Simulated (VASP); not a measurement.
Here is a VASP 6.6.1 calculation.

The input INCAR:

```
PREC = Accurate ; ENCUT = 520
EDIFF = 1E-6 ; ISMEAR = -1
SIGMA = 0.05 ; LREAL = F
LASPH = T ; NELM = 100
ALGO = Normal ; ISIF = 2
LWAVE = F ; LCHARG = T
GGA = PE ; LELF = T
LVHAR = T ; NBANDS = 15
```

The input KPOINTS:

```
regular mesh
0
Gamma
  8 8 8
```

POSCAR

```
PtSe
1.0
    0.0000000000      2.7984111300      2.7984111300
    2.7984111300      0.0000000000      2.7984111300
    2.7984111300      2.7984111300      0.0000000000
Pt Se
1 1
Direct
    0.5043330000      0.4922040000      0.4999620000
    0.0043530000      0.0066350000      0.0002780000
```

Potentials or basis: VASP PAW PBE potentials, release 64 (Pt, Se).

Run with:

```bash
$ cat potpaw_PBE.64/Pt/POTCAR potpaw_PBE.64/Se/POTCAR > POTCAR
$ mpirun -np 1 vasp_std > vasp.out
```

Task: Estimate the pressure.

Result: -14.5 GPa.

Task: Estimate the largest force.

Result: 0.084 eV/Å.

Task: What does it give for the band gap on the k mesh?

Result: Zero (band 8 reaches 7.39 eV, above the bottom of band 9 at 3.99 eV).

Forces in eV/Å, atoms in the order of the input:
```
Pt   0.060  0.001  0.059
Se  -0.060 -0.001 -0.059
```

Caveat: the cell differs from its parent crystal (atoms moved at random); spin-orbit coupling is left out, which moves the levels of the heavy elements.

Timing: the PBE single point behind this (2 atoms in its input) took 2.1 min of wall time on one MPI rank of Intel Xeon Platinum 8259CL (Skylake/Cascade Lake). The host was shared, so the time is rough.
